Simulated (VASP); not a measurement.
# Cs3Hg (Pm-3m) in VASP: notebook

Runs on Cs3Hg. Level: LDA. Tasks: single point.

Everything below comes from runs of VASP 6.6.1. Logs are shortened: lines on timing, memory, paths and dates and some standing lists are left out, and cuts for length are marked.

## 1. The cell of the first run

It takes space group Pm-3m (No. 221, cubic). Conventional cell: a = 6.074 Å, b = 6.074 Å, c = 6.074 Å, α = 90.00°, β = 90.00°, γ = 90.00°. Within 5.6 Å of Hg (site symmetry m-3m) lie 12 Cs at 4.29 Å. Within 5.6 Å of Cs (site symmetry 4/mmm) lie 4 Hg at 4.29 Å and 8 Cs at 4.29 Å.

## 2. Single point, LDA

INCAR reads:

```
SYSTEM = Cs3Hg
ALGO = Normal
EDIFF = 1E-6
ENCUT = 500
GGA = CA
GGA_COMPAT = .False.
ISIF = 2
ISMEAR = -1
LASPH = .True.
LCHARG = .True.
LELF = .True.
LREAL = .False.
LVHAR = .True.
LWAVE = .False.
NBANDS = 28
NELM = 120
PREC = Accurate
SIGMA = 0.05
```

KPOINTS reads:

```
k-points
0
Gamma
  4 4 4
  0 0 0
```

POSCAR reads:

```
Cs3Hg
1.0
    6.0737514397      0.0000000000      0.0000000000
    0.0000000000      6.0737514397      0.0000000000
    0.0000000000      0.0000000000      6.0737514397
Hg Cs
1 3
Direct
    0.0000000000      0.0000000000      0.0000000000
    0.0000000000      0.5000000000      0.5000000000
    0.5000000000      0.0000000000      0.5000000000
    0.5000000000      0.5000000000      0.0000000000
```

Potentials or basis: VASP PAW LDA potentials, release 64 (Hg, Cs_sv).

On the command line:

```bash
$ cat potpaw_LDA.64/Hg/POTCAR potpaw_LDA.64/Cs_sv/POTCAR > POTCAR
$ mpirun -np 1 vasp_std > vasp.out
```

OUTCAR:

```text
SYSTEM = Cs3Hg
   EDIFF = 1E-6
   ENCUT = 500
   GGA = CA
   ISIF = 2
   ISMEAR = -1
   LASPH = .True.
   LREAL = .False.
   NELM = 120
   PREC = Accurate

 ion  position               nearest neighbor table
   1  0.000  0.000  0.000-
   2  0.000  0.500  0.500-
   3  0.500  0.000  0.500-
   4  0.500  0.500  0.000-

  LATTYP: Found a simple cubic cell.
 ALAT       =     6.0737514397

  Lattice vectors:

 A1 = (   6.0737514397,   0.0000000000,   0.0000000000)
 A2 = (   0.0000000000,   6.0737514397,   0.0000000000)
 A3 = (   0.0000000000,   0.0000000000,   6.0737514397)

Analysis of symmetry for initial positions (statically):
=====================================================================
 Subroutine PRICEL returns:
 Original cell was already a primitive cell.

 Routine SETGRP: Setting up the symmetry group for a
 simple cubic supercell.

 Subroutine GETGRP returns: Found 48 space group operations
 (whereof 48 operations were pure point group operations)
 out of a pool of 48 trial point group operations.

The static configuration has the point symmetry O_h .

Analysis of symmetry for dynamics (positions and initial velocities):
=====================================================================
 Subroutine PRICEL returns:
 Original cell was already a primitive cell.

 Routine SETGRP: Setting up the symmetry group for a
 simple cubic supercell.

 Subroutine GETGRP returns: Found 48 space group operations
 (whereof 48 operations were pure point group operations)
 out of a pool of 48 trial point group operations.

The dynamic configuration has the point symmetry O_h .

 Subroutine INISYM returns: Found 48 space group operations
 (whereof 48 operations are pure point group operations),
 and found     1 'primitive' translations

----------------------------------------------------------------------------------------

                                     Primitive cell

  volume of cell :     224.0635

  direct lattice vectors                    reciprocal lattice vectors
     6.073751440  0.000000000  0.000000000     0.164642892  0.000000000  0.000000000
     0.000000000  6.073751440  0.000000000     0.000000000  0.164642892  0.000000000
     0.000000000  0.000000000  6.073751440     0.000000000  0.000000000  0.164642892

  length of vectors
     6.073751440  6.073751440  6.073751440     0.164642892  0.164642892  0.164642892

  position of ions in fractional coordinates (direct lattice)
     0.000000000  0.000000000  0.000000000
     0.000000000  0.500000000  0.500000000
     0.500000000  0.000000000  0.500000000
     0.500000000  0.500000000  0.000000000

  ion indices of the primitive-cell ions
   primitive index   ion index
                 1           1
                 2           2
                 3           3
                 4           4

----------------------------------------------------------------------------------------

 KPOINTS: k-points

Automatic generation of k-mesh.
 Grid dimensions read from file:
 generate k-points for:    4    4    4

 Generating k-lattice:

  Cartesian coordinates                     Fractional coordinates (reciprocal lattice)
     0.041160723  0.000000000  0.000000000     0.250000000  0.000000000  0.000000000
     0.000000000  0.041160723  0.000000000     0.000000000  0.250000000  0.000000000
     0.000000000  0.000000000  0.041160723     0.000000000  0.000000000  0.250000000

  Length of vectors
     0.041160723  0.041160723  0.041160723

  Shift w.r.t. Gamma in fractional coordinates (k-lattice)
     0.000000000  0.000000000  0.000000000

 Subroutine IBZKPT returns following result:
 ===========================================

 Found     10 irreducible k-points:

 Following reciprocal coordinates:
            Coordinates               Weight
  0.000000  0.000000  0.000000      1.000000
  0.250000  0.000000  0.000000      6.000000
  0.500000  0.000000  0.000000      3.000000
  0.250000  0.250000  0.000000     12.000000
  0.500000  0.250000  0.000000     12.000000
  0.500000  0.500000  0.000000      3.000000
  0.250000  0.250000  0.250000      8.000000
  0.500000  0.250000  0.250000     12.000000
  0.500000  0.500000  0.250000      6.000000
  0.500000  0.500000  0.500000      1.000000
   k-points           NKPTS =     10   k-points in BZ     NKDIM =     10   number of bands    NBANDS=     28
   number of dos      NEDOS =    301   number of ions     NIONS =      4
   total plane-waves  NPLWV = 110592
   dimension x,y,z NGX =    48 NGY =   48 NGZ =   48
   dimension x,y,z NGXF=    96 NGYF=   96 NGZF=   96
   ions per type =               1   3
   NGX,Y,Z   is equivalent  to a cutoff of  13.14, 13.14, 13.14 a.u.
   NGXF,Y,Z  is equivalent  to a cutoff of  26.28, 26.28, 26.28 a.u.
 SYSTEM =  Cs3Hg
   PREC   = accura    normal or accurate (medium, high low for compatibility)
   ISTART =      0    job   : 0-new  1-cont  2-samecut
   ICHARG =      2    charge: 1-file 2-atom 10-const
   ISPIN  =      1    spin polarized calculation?
   LNONCOLLINEAR =      F non collinear calculations
   LSORBIT =      F    spin-orbit coupling
   LASPH  =      T    aspherical Exc in radial PAW
   ENCUT  =  500.0 eV  36.75 Ry    6.06 a.u.  11.07 11.07 11.07*2*pi/ulx,y,z
   NELM   =    120;   NELMIN=  2; NELMDL= -5     # of ELM steps
   EDIFF  = 0.1E-05   stopping-criterion for ELM
   LREAL  =      F    real-space projection
   EDIFFG = 0.1E-04   stopping-criterion for IOM
   NSW    =      0    number of steps for IOM
   IBRION =     -1    ionic relax: 0-MD 1-quasi-New 2-CG
   NFREE  =      0    steps in history (QN), initial steepest desc. (CG)
   ISIF   =      2    stress and relaxation
   ISYM   =      2    0-nonsym 1-usesym 2-fastsym
   POTIM  = 0.5000    time-step for ionic-motion
   TEBEG  =    0.0;   TEEND  =   0.0 temperature during run
   PSTRESS=    0.0 pullay stress
   NELECT =      39.0000    total number of electrons
   NUPDOWN=      -1.0000    fix difference up-down
   EMIN   =  10.00;   EMAX   =-10.00  energy-range for DOS
   EFERMI =   0.00;   METHOD = LEGACY
   ISMEAR =    -1;   SIGMA  =   0.05  broadening in eV -4-tet -1-fermi 0-gaus
   EFERMI_NEDOS =   21; number of points for ismear=-14 and -15
   IALGO  =     38    algorithm
   IMIX   =      4    mixing-type and parameters
     AMIX     =   0.40;   BMIX     =  1.00
     AMIX_MAG =   1.60;   BMIX_MAG =  1.00
  volume/ion in A,a.u.               =      56.02       378.01
  Fermi-wavevector in a.u.,A,eV,Ry     =   0.914056  1.727315 11.367639  0.835498
  Thomas-Fermi vector in A             =   2.038639
   LORBIT       =      0    0 simple, 1 ext, 2 COOP (PROOUT), +10 PAW based schemes
   GGA     = CA    functional components
   LHFCALC =     F    Hartree Fock is set to
   AEXX    =    0.0000 exact exchange contribution
   IVDW    =     0    specifies the selected vdW correction
   LEPSILON=     F    determine dielectric tensor
   LRPA    =     F    only Hartree local field effects (RPA)
 non-spin polarized calculation
  energy-cutoff  :      500.00
  volume of cell :      224.06
 maximum number of plane-waves:      5716
 NGX is ok and might be reduce to    48

 number of electron      39.0000010 magnetization

 Free energy of the ion-electron system (eV)
  ---------------------------------------------------
  ext. energy  EPLUGINS =         0.00000000
  ---------------------------------------------------
  free energy    TOTEN  =        -3.98765215 eV

  energy without entropy =       -3.94407394  energy(sigma->0) =       -3.96586305

 E-fermi :   1.9929     XC(G=0):  -7.6154

 val. band max:        1.9193310103   @ k =   0.2500   0.0000   0.0000
 cond. band min:       2.0063331229   @ k =   0.5000   0.2500   0.0000
 fundamental gap:      0.0870021126
 Fermi energy:         1.9929295369

 k-point     1 :       0.0000    0.0000    0.0000
  band No.  band energies     occupation
      1     -21.6880      2.00000
      2     -21.5516      2.00000
      3     -21.5516      2.00000
      4      -8.8894      2.00000
      5      -8.8894      2.00000
      6      -8.8894      2.00000
[... 20 lines left out ...]
     27       3.5192      0.00000
     28       3.9031      0.00000

 k-point     2 :       0.2500    0.0000    0.0000
  band No.  band energies     occupation
      1     -21.6708      2.00000
      2     -21.5690      2.00000
      3     -21.5513      2.00000
      4      -8.8333      2.00000
      5      -8.8333      2.00000
      6      -8.8039      2.00000
[... 20 lines left out ...]
     27       3.9281      0.00000
     28       5.0342      0.00000

 k-point     3 :       0.5000    0.0000    0.0000
  band No.  band energies     occupation
      1     -21.6427      2.00000
      2     -21.5973      2.00000
      3     -21.5511      2.00000
      4      -8.7580      2.00000
      5      -8.7580      2.00000
      6      -8.5801      2.00000
[... 20 lines left out ...]
     27       4.5537      0.00000
     28       4.7048      0.00000

 k-point     4 :       0.2500    0.2500    0.0000
  band No.  band energies     occupation
      1     -21.6554      2.00000
      2     -21.5742      2.00000
      3     -21.5613      2.00000
      4      -8.8942      2.00000
      5      -8.7729      2.00000
      6      -8.6445      2.00000
[... 144 lines left out ...]
     27       4.4169      0.00000
     28       5.0447      0.00000

 k-point     9 :       0.5000    0.5000    0.2500
  band No.  band energies     occupation
      1     -21.5964      2.00000
      2     -21.5963      2.00000
      3     -21.5963      2.00000
      4      -9.1159      2.00000
      5      -8.7868      2.00000
      6      -8.6780      2.00000
[... 20 lines left out ...]
     27       4.6324      0.00000
     28       5.0798      0.00000

 k-point    10 :       0.5000    0.5000    0.5000
  band No.  band energies     occupation
      1     -21.5960      2.00000
      2     -21.5960      2.00000
      3     -21.5960      2.00000
      4      -9.2347      2.00000
      5      -8.7768      2.00000
      6      -8.7768      2.00000
[... 20 lines left out ...]
     27       4.7664      0.00000
     28       4.7682      0.00000

------------------------ aborting loop because EDIFF is reached ----------------------------------------

  FORCE on cell =-STRESS in cart. coord.  units (eV):
  Direction    XX          YY          ZZ          XY          YZ          ZX
  --------------------------------------------------------------------------------------
  -------------------------------------------------------------------------------------
  Total       -0.0969457     -0.0969457     -0.0969457      0.0000000     -0.0000000      0.0000000
  in kB       -0.6932153     -0.6932153     -0.6932153      0.0000000     -0.0000000      0.0000000
  external PRESSURE =      -0.6932153 kB  Pullay stress =       0.0000000 kB

 VOLUME and BASIS-vectors are now :
 -----------------------------------------------------------------------------
  energy-cutoff  :      500.00
  volume of cell :      224.06
      direct lattice vectors                 reciprocal lattice vectors
     6.073751440  0.000000000  0.000000000     0.164642892  0.000000000  0.000000000
     0.000000000  6.073751440  0.000000000     0.000000000  0.164642892  0.000000000
     0.000000000  0.000000000  6.073751440     0.000000000  0.000000000  0.164642892

 POSITION                                       TOTAL-FORCE (eV/Angst)
 -----------------------------------------------------------------------------------
      0.00000      0.00000      0.00000         0.000000      0.000000      0.000000
      0.00000      3.03688      3.03688         0.000000      0.000000      0.000000
      3.03688      0.00000      3.03688         0.000000      0.000000      0.000000
      3.03688      3.03688      0.00000         0.000000      0.000000      0.000000
 -----------------------------------------------------------------------------------
    total drift:                                0.000000     -0.000000     -0.000000

  FREE ENERGIE OF THE ION-ELECTRON SYSTEM (eV)
  ---------------------------------------------------
  free  energy   TOTEN  =        -3.9876521493 eV

  energy  without entropy=       -3.9440739427  energy(sigma->0) =       -3.96586305
```

It took 56 s on 1 thread of Intel Xeon 8481C, shared host; peak memory 0.28 GiB.

What came out:

```
Free energy            : -3.9877 eV
Pressure               : -0.1 GPa
Band gap on the k mesh : zero (an odd number of electrons rules out a gap without spin polarisation)
```

Caveat: spin-orbit coupling is left out, which moves the levels of the heavy elements.

## 3. Single point, LDA

This run uses another cell than the first one, of 55.19 Å³/atom.

INCAR reads:

```
SYSTEM = Cs3Hg
ALGO = Normal ; EDIFF = 1E-6
ENCUT = 500 ; GGA = CA
GGA_COMPAT = .False. ; ISIF = 2
ISMEAR = -1 ; LASPH = .True.
LCHARG = .False. ; LREAL = .False.
LWAVE = .False. ; NBANDS = 28
NELM = 120 ; PREC = Accurate
SIGMA = 0.05
```

KPOINTS is that of step 2.

POSCAR reads:

```
Cs3Hg
1.0
    6.0436828707      0.0000000000      0.0000000000
    0.0000000000      6.0436828707      0.0000000000
    0.0000000000      0.0000000000      6.0436828707
Hg Cs
1 3
Direct
    0.0000000000      0.0000000000      0.0000000000
    0.0000000000      0.5000000000      0.5000000000
    0.5000000000      0.0000000000      0.5000000000
    0.5000000000      0.5000000000      0.0000000000
```

Potentials or basis: VASP PAW LDA potentials, release 64 (Hg, Cs_sv).

On the command line:

```bash
$ cat potpaw_LDA.64/Hg/POTCAR potpaw_LDA.64/Cs_sv/POTCAR > POTCAR
$ mpirun -np 1 vasp_std > vasp.out
```

It took 38 s on 1 thread of Intel Xeon (Emerald Rapids), shared host; peak memory 0.27 GiB.

Results (log left out):

```
Free energy            : -3.9879 eV
Pressure               : 0.0 GPa
Band gap on the k mesh : zero (an odd number of electrons rules out a gap without spin polarisation)
```

Levels at points of the mesh, in eV from the Fermi level:
```csv
k point,band 15,band 16,band 17,band 18,band 19,band 20,band 21,band 22,band 23,band 24
"(0.00, 0.00, 0.00)",-7.05,-7.04,-7.04,-4.84,-1.22,0.72,0.72,1.05,1.05,1.05
"(0.50, 0.00, 0.00)",-7.02,-7.02,-7.02,-4.40,-1.17,0.06,0.58,0.58,1.33,1.90
"(0.50, 0.50, 0.00)",-7.02,-7.02,-7.02,-4.32,-0.34,-0.34,0.22,0.83,1.53,1.53
"(0.50, 0.50, 0.50)",-7.05,-7.02,-7.02,-4.54,0.28,0.28,0.28,0.84,0.84,0.84
```

Caveat: spin-orbit coupling is left out, which moves the levels of the heavy elements.

The gap in the log of VASP goes by the Fermi energy; the results here count the filled bands.